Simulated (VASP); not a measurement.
A run of VASP 6.6.1:

The input INCAR:

```
SYSTEM = Zr3W4Se
PREC = Accurate
ENCUT = 500
EDIFF = 1E-6
ISMEAR = 0
SIGMA = 0.2
LREAL = .False.
LASPH = .True.
NELM = 120
ALGO = Normal
ISIF = 2
LWAVE = .False.
LCHARG = .False.
GGA = PE
NBANDS = 59
GGA_COMPAT = .False.
```

KPOINTS

```
Automatic mesh
0
Gamma
  5 5 2
  0 0 0
```

Contents of POSCAR:

```
Zr3W4Se
1.0
    3.4382156054      0.0000000000      0.0000000000
    0.0000000000      3.4382156054      0.0000000000
    0.0000000000      0.0000000000     12.4053271774
Zr W Se
3 4 1
Direct
    0.0000000000      0.0000000000      0.5000000000
    0.0000000000      0.0000000000      0.2384230646
    0.0000000000      0.0000000000      0.7615769354
    0.5000000000      0.5000000000      0.6338512993
    0.5000000000      0.5000000000      0.3661487007
    0.5000000000      0.5000000000      0.8904229692
    0.5000000000      0.5000000000      0.1095770308
    0.0000000000      0.0000000000      0.0000000000
```

Potentials or basis: VASP PAW PBE potentials, release 64 (Zr_sv, W_sv, Se).

The run is started by

```bash
$ cat potpaw_PBE.64/Zr_sv/POTCAR potpaw_PBE.64/W_sv/POTCAR potpaw_PBE.64/Se/POTCAR > POTCAR
$ mpirun -np 1 vasp_std > vasp.out
```

Hardware: 1 thread of Intel(R) Xeon(R) Processor (Emerald Rapids), on a shared host.

Question: Estimate the wall time of this run.

Answer: Wall time 3.2 min on 1 thread of Intel(R) Xeon(R) Processor (Emerald Rapids) (shared host), peak memory 0.29 GiB. Counts: scf iterations 19, k points 12.
